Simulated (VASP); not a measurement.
# Ru (P6/mmm) in VASP: further runs, part 2 of 2

VASP 6.6.1. The steps go on from the part before.

## (3) Single point, r2SCAN

File POSCAR:

```
Ru
1.0
    4.2377256337      0.0000000000      0.0000000000
   -2.1188628169      3.6699780530      0.0000000000
    0.0000000000      0.0000000000      2.6666450869
Ru
3
Direct
    0.0000000000      0.0000000000      0.0000000000
    0.3333333333      0.6666666667      0.5000000000
    0.6666666667      0.3333333333      0.5000000000
```

File INCAR.step1:

```
SYSTEM = Ru
ALGO     = Normal         ! electronic algorithm
EDIFF    = 1E-5           ! SCF threshold, eV
ENCUT    = 620            ! plane-wave cutoff, eV
GGA      = PE             ! functional
GGA_COMPAT= .FALSE.      
ISMEAR   = 0              ! smearing method
LASPH    = .TRUE.         ! aspherical terms in the spheres
LCHARG   = .FALSE.        ! write CHGCAR
LREAL    = .FALSE.        ! projectors in reciprocal space
LWAVE    = .TRUE.         ! write WAVECAR
NBANDS   = 31             ! bands
NELM     = 120            ! most SCF steps
PREC     = Accurate       ! precision mode
SIGMA    = 0.1            ! smearing width, eV
```

File INCAR.step2:

```
SYSTEM = Ru
ALGO     = Normal         ! electronic algorithm
EDIFF    = 1E-6           ! SCF threshold, eV
ENCUT    = 620            ! plane-wave cutoff, eV
GGA_COMPAT= .FALSE.      
ISIF     = 2              ! what is computed and relaxed
ISMEAR   = 0              ! smearing method
ISTART   = 1            
LASPH    = .TRUE.         ! aspherical terms in the spheres
LCHARG   = .TRUE.         ! write CHGCAR
LELF     = .TRUE.         ! ELF
LMIXTAU  = .TRUE.       
LREAL    = .FALSE.        ! projectors in reciprocal space
LVHAR    = .TRUE.       
LWAVE    = .FALSE.        ! write WAVECAR
METAGGA  = R2SCAN         ! meta-GGA
NBANDS   = 31             ! bands
NELM     = 120            ! most SCF steps
PREC     = Accurate       ! precision mode
SIGMA    = 0.1            ! smearing width, eV
```

File KPOINTS:

```
k-points
0
G
  12 12 16
  0 0 0
```

Potentials or basis: VASP PAW PBE potentials, release 64 (Ru_sv).

Started as:

```console
> cat potpaw_PBE.64/Ru_sv/POTCAR > POTCAR
> cp INCAR.step1 INCAR
> mpirun -np 1 vasp_std > vasp.out
> cp INCAR.step2 INCAR
> mpirun -np 1 vasp_std > vasp.out
```

OUTCAR:

```text
SYSTEM = Ru
   EDIFF = 1E-6
   ENCUT = 620
   ISIF = 2
   ISMEAR = 0
   ISTART = 1
   LASPH = .TRUE.
   LREAL = .FALSE.
   METAGGA = R2SCAN
   NELM = 120
   PREC = Accurate

 ion  position               nearest neighbor table
   1  0.000  0.000  0.000-   2 2.79   3 2.79   2 2.79   3 2.79   2 2.79   2 2.79   3 2.79   3 2.79
                             3 2.79   3 2.79   2 2.79   2 2.79
   2  0.333  0.667  0.500-   3 2.45   3 2.45   3 2.45   1 2.79   1 2.79   1 2.79   1 2.79   1 2.79
                             1 2.79
[... 1018 lines left out ...]
  Direction    XX          YY          ZZ          XY          YZ          ZX
  --------------------------------------------------------------------------------------
  -------------------------------------------------------------------------------------
  Total        0.0225404      0.0225404      0.0288984     -0.0000000      0.0000000     -0.0000000
  in kB        0.8707835      0.8707835      1.1164063     -0.0000000      0.0000000     -0.0000000
  external PRESSURE =       0.9526578 kB  Pullay stress =       0.0000000 kB

 VOLUME and BASIS-vectors are now :
 -----------------------------------------------------------------------------
  energy-cutoff  :      620.00
  volume of cell :       41.47
      direct lattice vectors                 reciprocal lattice vectors
     4.237725634  0.000000000  0.000000000     0.235975636  0.136240597  0.000000000
    -2.118862817  3.669978053  0.000000000     0.000000000  0.272481193  0.000000000
     0.000000000  0.000000000  2.666645087     0.000000000  0.000000000  0.375003035

 POSITION                                       TOTAL-FORCE (eV/Angst)
 -----------------------------------------------------------------------------------
      0.00000      0.00000      0.00000        -0.000000      0.000000      0.000000
     -0.00000      2.44665      1.33332        -0.000000      0.000000     -0.000000
      2.11886      1.22333      1.33332         0.000000      0.000000      0.000000
 -----------------------------------------------------------------------------------
    total drift:                                0.000000      0.000000     -0.000000

  FREE ENERGIE OF THE ION-ELECTRON SYSTEM (eV)
  ---------------------------------------------------
  free  energy   TOTEN  =       -75.6168122871 eV

  energy  without entropy=      -75.5985822294  energy(sigma->0) =      -75.60769726
```

OSZICAR.step1:

```text
N       E                     dE             d eps       ncg     rms          rms(c)
DAV:   1     0.756760893591E+03    0.75676E+03   -0.33019E+04 10602   0.203E+03
DAV:   2    -0.438602949803E+00   -0.75720E+03   -0.73078E+03 11891   0.649E+02
DAV:   3    -0.284383761982E+02   -0.28000E+02   -0.26641E+02 12325   0.133E+02
DAV:   4    -0.288387782697E+02   -0.40040E+00   -0.39937E+00 11631   0.172E+01
DAV:   5    -0.288445007154E+02   -0.57224E-02   -0.57217E-02 12589   0.209E+00    0.316E+01
DAV:   6    -0.272147483516E+02    0.16298E+01   -0.52041E+00 11296   0.191E+01    0.727E+00
DAV:   7    -0.279192234867E+02   -0.70448E+00   -0.31060E+00 12256   0.197E+01    0.828E+00
DAV:   8    -0.270582359782E+02    0.86099E+00   -0.17211E+00 11833   0.927E+00    0.140E+00
DAV:   9    -0.270548577754E+02    0.33782E-02   -0.40161E-02 11387   0.171E+00    0.359E-01
DAV:  10    -0.270549960269E+02   -0.13825E-03   -0.85400E-04 13249   0.296E-01    0.135E-01
DAV:  11    -0.270549871893E+02    0.88377E-05   -0.88722E-05 11708   0.765E-02
   1 F= -.27054987E+02 E0= -.27045358E+02  d E =-.192576E-01
```

Run time: 7.5 min. Hardware: 1 thread of Intel Xeon Platinum 8488C (Sapphire Rapids), shared host; peak memory 0.32 GiB.

What came out:

```yaml
Free_energy: -75.6168 eV
Pressure: 0.1 GPa
Band_gap_on_the_k_mesh: zero (bands 24 and 25 overlap by 2.62 eV)
```

Levels at points of the mesh, in eV from the Fermi level:
| k point | band 21 | band 22 | band 23 | band 24 | band 25 | band 26 | band 27 | band 28 |
| --- | --- | --- | --- | --- | --- | --- | --- | --- |
| (0.00, 0.00, 0.00) | -2.25 | -2.25 | -1.51 | -1.51 | -1.41 | -1.41 | 1.75 | 1.75 |
| (0.50, 0.00, 0.00) | -2.62 | -1.23 | -1.17 | 0.41 | 0.83 | 0.85 | 0.88 | 1.36 |
| (0.00, 0.00, 0.50) | -2.05 | -2.05 | 0.71 | 0.71 | 1.40 | 1.40 | 2.49 | 3.61 |
| (0.50, 0.00, 0.50) | -2.14 | -0.84 | -0.56 | 0.31 | 1.02 | 1.35 | 2.19 | 3.27 |

Caveat: the PAW data sets were made with another functional, which shifts forces and pressure a little.
